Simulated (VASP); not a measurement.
# LiSi7O16 (a cell with a defect) in VASP: single point with LDA

Aim: the single point of LiSi7O16 (a cell with a defect) with LDA.

Everything below comes from runs of VASP 6.6.1. Logs are shortened: lines on timing, memory, paths and dates and some standing lists are left out, and cuts for length are marked.

## 1. The cell of the first run

The cell holds a defect, 24 atoms: a = 8.726 Å, b = 8.726 Å, c = 7.186 Å, α = 65.69°, β = 65.69°, γ = 48.63°.

## 2. Single point, LDA

Contents of INCAR:

```
SYSTEM = LiSi7O16
ALGO = Normal
EDIFF = 1E-6
ENCUT = 650
GGA = CA
GGA_COMPAT = .FALSE.
ISIF = 2
ISMEAR = -1
LASPH = .TRUE.
LCHARG = .FALSE.
LREAL = .FALSE.
LWAVE = .FALSE.
NBANDS = 82
NELECT = 130.0
NELM = 120
PREC = Accurate
SIGMA = 0.01
```

Contents of KPOINTS:

```
Automatic mesh
0
Gamma
  1 1 1
  0.25 0.25 0.25
```

Contents of POSCAR:

```
LiSi7O16
1.0
    0.0000000000      5.0813926894      7.0944098913
    5.0813926894      0.0000000000      7.0944098913
    5.0813926894      5.0813926894      0.0000000000
Si Li O
7 1 16
Direct
    0.2558666777      0.2497052789      0.4494297577
    0.7427419159      0.7518468326      0.9549211838
    0.0643166116      0.6907232802      0.1349685642
    0.5859764310      0.1660155221      0.6143230087
    0.4132370628      0.8342714751      0.3664182121
    0.9344174349      0.3104210998      0.8906718569
   -0.0004050668     -0.0000413738      0.3043717192
    0.4993802750      0.5005249733      0.7890803629
    0.1278049026      0.2320851893      0.6862510602
    0.5318707542      0.7938775781      0.1238989303
    0.4478405497      0.3289789997      0.7551893700
    0.9472439720      0.8634387368      0.2788299178
    0.4661250043      0.2088391072      0.4496618741
    0.8701461486      0.7714592460      1.0448332703
    0.2032594815      0.8461734722      0.4096863522
    0.7433765058      0.3277627989      0.8980570631
    0.0521767273      0.1355469141      0.0891663258
    0.5523619234      0.6697803452      0.5310264149
    0.3185240473      0.0794307753      0.3423636589
    0.8899662690      0.5230819794      0.9021391062
    0.2551309259      0.6743370938      0.9689682196
    0.7959889423      0.1540883298      0.4593881546
    0.1092560274      0.4767616868      0.3123860753
    0.6806708665      0.9202465812      0.7390165482
```

Potentials or basis: VASP PAW LDA potentials, release 64 (Si, Li_sv, O).

Command:

```
$ cat potpaw_LDA.64/Si/POTCAR potpaw_LDA.64/Li_sv/POTCAR potpaw_LDA.64/O/POTCAR > POTCAR
$ mpirun -np 1 vasp_std > vasp.out
```

OUTCAR:

```text
SYSTEM = LiSi7O16
   EDIFF = 1E-6
   ENCUT = 650
   GGA = CA
   ISIF = 2
   ISMEAR = -1
   LASPH = .TRUE.
   LREAL = .FALSE.
   NELECT = 130.0
   NELM = 120
   PREC = Accurate

 ion  position               nearest neighbor table
   1  0.256  0.250  0.449-  23 1.62   9 1.62  19 1.62  13 1.62   4 3.09   5 3.15
   2  0.743  0.752  0.955-  20 1.62  14 1.62  24 1.62  10 1.62   5 3.09   4 3.14
   3  0.064  0.691  0.135-  21 1.55  14 1.65  23 1.66  12 1.66   7 3.03
   4  0.586  0.166  0.614-  11 1.55  24 1.66  13 1.66  22 1.66   7 3.04   1 3.09   2 3.14
   5  0.413  0.834  0.366-  18 1.55  19 1.66  15 1.66  10 1.66   7 3.04   2 3.09   1 3.15
   6  0.934  0.310  0.891-  16 1.55   9 1.65  20 1.66  17 1.66   7 3.04
   7  1.000  1.000  0.304-  17 1.62  12 1.62  15 1.63  22 1.63   3 3.03   4 3.04   5 3.04   6 3.04

   8  0.499  0.501  0.789-  16 1.89  21 1.89  18 1.94  11 1.94
   9  0.128  0.232  0.686-   1 1.62   6 1.65
  10  0.532  0.794  0.124-   2 1.62   5 1.66
  11  0.448  0.329  0.755-   4 1.55   8 1.94
  12  0.947  0.863  0.279-   7 1.62   3 1.66
  13  0.466  0.209  0.450-   1 1.62   4 1.66
  14  0.870  0.771  0.045-   2 1.62   3 1.65
[... 8 lines left out ...]
  23  0.109  0.477  0.312-   1 1.62   3 1.66
  24  0.681  0.920  0.739-   2 1.62   4 1.66

  LATTYP: Found a body centered tetragonal cell.
 ALAT       =     7.1861744571
 C/A-ratio  =     1.9744608021

  Lattice vectors:

 A1 = (  -5.0813926894,   0.0000000000,   7.0944098913)
 A2 = (   5.0813926894,   0.0000000000,   7.0944098913)
 A3 = (   0.0000000000,   5.0813926894,  -7.0944098913)

Analysis of symmetry for initial positions (statically):
=====================================================================
 Subroutine PRICEL returns:
 Original cell was already a primitive cell.

 Routine SETGRP: Setting up the symmetry group for a
 body centered tetragonal supercell.

 Subroutine GETGRP returns: Found  1 space group operations
 (whereof  1 operations were pure point group operations)
 out of a pool of 16 trial point group operations.

The static configuration has the point symmetry C_1 .

Analysis of symmetry for dynamics (positions and initial velocities):
=====================================================================
 Subroutine PRICEL returns:
 Original cell was already a primitive cell.

 Routine SETGRP: Setting up the symmetry group for a
 body centered tetragonal supercell.

 Subroutine GETGRP returns: Found  1 space group operations
 (whereof  1 operations were pure point group operations)
 out of a pool of 16 trial point group operations.

The dynamic configuration has the point symmetry C_1 .

 Subroutine INISYM returns: Found  1 space group operations
 (whereof  1 operations are pure point group operations),
 and found     1 'primitive' translations

----------------------------------------------------------------------------------------

                                     Primitive cell

  volume of cell :     366.3632

  direct lattice vectors                    reciprocal lattice vectors
     0.000000000  5.081392689  7.094409891    -0.098398221  0.098398221  0.070478025
     5.081392689  0.000000000  7.094409891     0.098398221 -0.098398221  0.070478025
     5.081392689  5.081392689  0.000000000     0.098398221  0.098398221 -0.070478025

  length of vectors
     8.726465686  8.726465686  7.186174457     0.155985806  0.155985806  0.155985806

  position of ions in fractional coordinates (direct lattice)
     0.255866678  0.249705279  0.449429758
     0.742741916  0.751846833  0.954921184
     0.064316612  0.690723280  0.134968564
     0.585976431  0.166015522  0.614323009
     0.413237063  0.834271475  0.366418212
     0.934417435  0.310421100  0.890671857
[... 16 lines left out ...]
     0.109256027  0.476761687  0.312386075
     0.680670867  0.920246581  0.739016548

  ion indices of the primitive-cell ions
   primitive index   ion index
                 1           1
                 2           2
                 3           3
                 4           4
                 5           5
                 6           6
[... 16 lines left out ...]
                23          23
                24          24

----------------------------------------------------------------------------------------

 KPOINTS: Automatic mesh

Automatic generation of k-mesh.
 Grid dimensions read from file:
 generate k-points for:    1    1    1

 Generating k-lattice:

  Cartesian coordinates                     Fractional coordinates (reciprocal lattice)
    -0.098398221  0.098398221  0.070478025     1.000000000  0.000000000  0.000000000
     0.098398221 -0.098398221  0.070478025     0.000000000  1.000000000  0.000000000
     0.098398221  0.098398221 -0.070478025    -0.000000000 -0.000000000  1.000000000

  Length of vectors
     0.155985806  0.155985806  0.155985806

  Shift w.r.t. Gamma in fractional coordinates (k-lattice)
     0.250000000  0.250000000  0.250000000

 Subroutine IBZKPT returns following result:
 ===========================================

 Found      4 irreducible k-points:

 Following reciprocal coordinates:
            Coordinates               Weight
  0.250000  0.250000  0.250000      2.000000
  0.250000  0.000000  0.000000      2.000000
  0.000000  0.000000 -0.250000      2.000000
  0.000000  0.250000  0.000000      2.000000
   k-points           NKPTS =      4   k-points in BZ     NKDIM =      4   number of bands    NBANDS=     82
   number of dos      NEDOS =    301   number of ions     NIONS =     24
   total plane-waves  NPLWV = 384000
   dimension x,y,z NGX =    80 NGY =   80 NGZ =   60
   dimension x,y,z NGXF=   160 NGYF=  160 NGZF=  120
   ions per type =               7   1  16
   NGX,Y,Z   is equivalent  to a cutoff of  15.24, 15.24, 13.88 a.u.
   NGXF,Y,Z  is equivalent  to a cutoff of  30.48, 30.48, 27.76 a.u.
 SYSTEM =  LiSi7O16
   PREC   = accura    normal or accurate (medium, high low for compatibility)
   ISTART =      0    job   : 0-new  1-cont  2-samecut
   ICHARG =      2    charge: 1-file 2-atom 10-const
   ISPIN  =      1    spin polarized calculation?
   LNONCOLLINEAR =      F non collinear calculations
   LSORBIT =      F    spin-orbit coupling
   LASPH  =      T    aspherical Exc in radial PAW
   ENCUT  =  650.0 eV  47.77 Ry    6.91 a.u.  18.14 18.14 14.94*2*pi/ulx,y,z
   NELM   =    120;   NELMIN=  2; NELMDL= -5     # of ELM steps
   EDIFF  = 0.1E-05   stopping-criterion for ELM
   LREAL  =      F    real-space projection
   EDIFFG = 0.1E-04   stopping-criterion for IOM
   NSW    =      0    number of steps for IOM
   IBRION =     -1    ionic relax: 0-MD 1-quasi-New 2-CG
   NFREE  =      0    steps in history (QN), initial steepest desc. (CG)
   ISIF   =      2    stress and relaxation
   ISYM   =      2    0-nonsym 1-usesym 2-fastsym
   POTIM  = 0.5000    time-step for ionic-motion
   TEBEG  =    0.0;   TEEND  =   0.0 temperature during run
   PSTRESS=    0.0 pullay stress
   NELECT =     130.0000    total number of electrons
   NUPDOWN=      -1.0000    fix difference up-down
   EMIN   =  10.00;   EMAX   =-10.00  energy-range for DOS
   EFERMI =   0.00;   METHOD = LEGACY
   ISMEAR =    -1;   SIGMA  =   0.01  broadening in eV -4-tet -1-fermi 0-gaus
   EFERMI_NEDOS =   21; number of points for ismear=-14 and -15
   IALGO  =     38    algorithm
   IMIX   =      4    mixing-type and parameters
     AMIX     =   0.40;   BMIX     =  1.00
     AMIX_MAG =   1.60;   BMIX_MAG =  1.00
  volume/ion in A,a.u.               =      15.27       103.01
  Fermi-wavevector in a.u.,A,eV,Ry     =   1.159005  2.190202 18.276609  1.343293
  Thomas-Fermi vector in A             =   2.295602
   LORBIT       =      0    0 simple, 1 ext, 2 COOP (PROOUT), +10 PAW based schemes
   GGA     = CA    functional components
   LHFCALC =     F    Hartree Fock is set to
   AEXX    =    0.0000 exact exchange contribution
   IVDW    =     0    specifies the selected vdW correction
   LEPSILON=     F    determine dielectric tensor
   LRPA    =     F    only Hartree local field effects (RPA)
 non-spin polarized calculation
  energy-cutoff  :      650.00
  volume of cell :      366.36
 maximum number of plane-waves:     13783
 NGX is ok and might be reduce to    80

 number of electron     129.9999996 magnetization

 Free energy of the ion-electron system (eV)
  ---------------------------------------------------
  ext. energy  EPLUGINS =         0.00000000
  ---------------------------------------------------
  free energy    TOTEN  =      -192.98431057 eV

  energy without entropy =     -192.98431057  energy(sigma->0) =     -192.98431057

 E-fermi :   0.3127     XC(G=0):  -8.8034

 val. band max:        0.0768708842   @ k =   0.0000   0.0000  -0.2500
 cond. band min:       4.6844933626   @ k =   0.2500   0.0000   0.0000
 fundamental gap:      4.6076224784
 Fermi energy:         0.3126587605

 k-point     1 :       0.2500    0.2500    0.2500
  band No.  band energies     occupation
      1     -40.0125      2.00000
      2     -20.0546      2.00000
      3     -19.5692      2.00000
      4     -19.4860      2.00000
      5     -19.0988      2.00000
      6     -18.9506      2.00000
[... 69 lines left out ...]
     76       8.2998      0.00000
     77       8.3809      0.00000

 k-point     2 :       0.2500    0.0000    0.0000
  band No.  band energies     occupation
      1     -40.0125      2.00000
      2     -20.0536      2.00000
      3     -19.5638      2.00000
      4     -19.4925      2.00000
      5     -19.1128      2.00000
      6     -18.9434      2.00000
[... 69 lines left out ...]
     76       8.3061      0.00000
     77       8.3641      0.00000

 k-point     3 :       0.0000    0.0000   -0.2500
  band No.  band energies     occupation
      1     -40.0125      2.00000
      2     -20.0545      2.00000
      3     -19.5693      2.00000
      4     -19.4865      2.00000
      5     -19.0969      2.00000
      6     -18.9518      2.00000
[... 69 lines left out ...]
     76       8.2915      0.00000
     77       8.3812      0.00000

 k-point     4 :       0.0000    0.2500    0.0000
  band No.  band energies     occupation
      1     -40.0125      2.00000
      2     -20.0562      2.00000
      3     -19.5757      2.00000
      4     -19.4694      2.00000
      5     -19.0991      2.00000
      6     -18.9787      2.00000
[... 69 lines left out ...]
     76       8.3122      0.00000
     77       8.4636      0.00000
 [bands above 77 left out]

------------------------ aborting loop because EDIFF is reached ----------------------------------------

  FORCE on cell =-STRESS in cart. coord.  units (eV):
  Direction    XX          YY          ZZ          XY          YZ          ZX
  --------------------------------------------------------------------------------------
  -------------------------------------------------------------------------------------
  Total        9.6097841      9.5170618      8.6529526      0.0999396     -0.2384709      0.2450113
  in kB       42.0254552     41.6199624     37.8410447      0.4370555     -1.0428797      1.0714822
  external PRESSURE =      40.4954874 kB  Pullay stress =       0.0000000 kB

 VOLUME and BASIS-vectors are now :
 -----------------------------------------------------------------------------
  energy-cutoff  :      650.00
  volume of cell :      366.36
      direct lattice vectors                 reciprocal lattice vectors
     0.000000000  5.081392689  7.094409891    -0.098398221  0.098398221  0.070478025
     5.081392689  0.000000000  7.094409891     0.098398221 -0.098398221  0.070478025
     5.081392689  5.081392689  0.000000000     0.098398221  0.098398221 -0.070478025

 POSITION                                       TOTAL-FORCE (eV/Angst)
 -----------------------------------------------------------------------------------
      3.55258      3.58389      3.58673        -0.023021     -0.027635     -0.012529
      8.67276      8.62649     10.60323        -0.020079     -0.005843      0.004694
      4.19566      1.01265      5.35656         0.120222     -0.048191     -0.129399
      3.96521      6.09919      5.33494        -0.132886     -0.029173      0.020893
      6.10118      3.96173      8.85034        -0.027821     -0.129456     -0.017604
      6.10322      9.27400      8.83139        -0.037721      0.117798      0.128570
[... 16 lines left out ...]
      4.00997      2.14253      4.15745        -0.080729      0.117513      0.213022
      8.43137      7.21399     11.35756         0.258307      0.106326      0.130130
 -----------------------------------------------------------------------------------
    total drift:                                0.000558      0.000533      0.000552

  FREE ENERGIE OF THE ION-ELECTRON SYSTEM (eV)
  ---------------------------------------------------
  free  energy   TOTEN  =      -192.9843105698 eV

  energy  without entropy=     -192.9843105698  energy(sigma->0) =     -192.98431057
```

Run time: 5 min. Hardware: 1 thread of Intel Xeon 8481C, shared host; peak memory 0.6 GiB.

Results:

```
Free energy   : -192.9843 eV
Largest force : 0.475 eV/Å
```

Forces in eV/Å, atoms in the order of the input:
```
Si  -0.023 -0.028 -0.013
Si  -0.020 -0.006  0.005
Si   0.120 -0.048 -0.129
Si  -0.133 -0.029  0.021
Si  -0.028 -0.129 -0.018
Si  -0.038  0.118  0.129
Si   0.039  0.045 -0.008
Li   0.002  0.008 -0.002
O    0.114 -0.153  0.124
O    0.152  0.257  0.247
O   -0.373  0.028  0.099
O   -0.207  0.072  0.307
O    0.247  0.143 -0.253
O   -0.163  0.125 -0.135
O   -0.015 -0.284  0.376
O    0.008  0.111  0.320
O    0.091 -0.205 -0.294
O    0.034 -0.369 -0.097
O    0.099  0.248 -0.121
O    0.104 -0.108 -0.197
O    0.100  0.000 -0.325
O   -0.289 -0.019 -0.376
O   -0.081  0.118  0.213
O    0.258  0.106  0.130
```

Levels at points of the mesh, in eV from the Fermi level:
| k point | band 62 | band 63 | band 64 | band 65 | band 66 | band 67 | band 68 | band 69 |
| --- | --- | --- | --- | --- | --- | --- | --- | --- |
| (0.25, 0.25, 0.25) | -0.47 | -0.41 | -0.37 | -0.24 | 4.37 | 6.50 | 6.83 | 7.08 |

Caveat: the cell carries a net charge on a neutralising background, which shifts energy and pressure; the cell is charged against a uniform background, so pressure and absolute levels hang on convention.
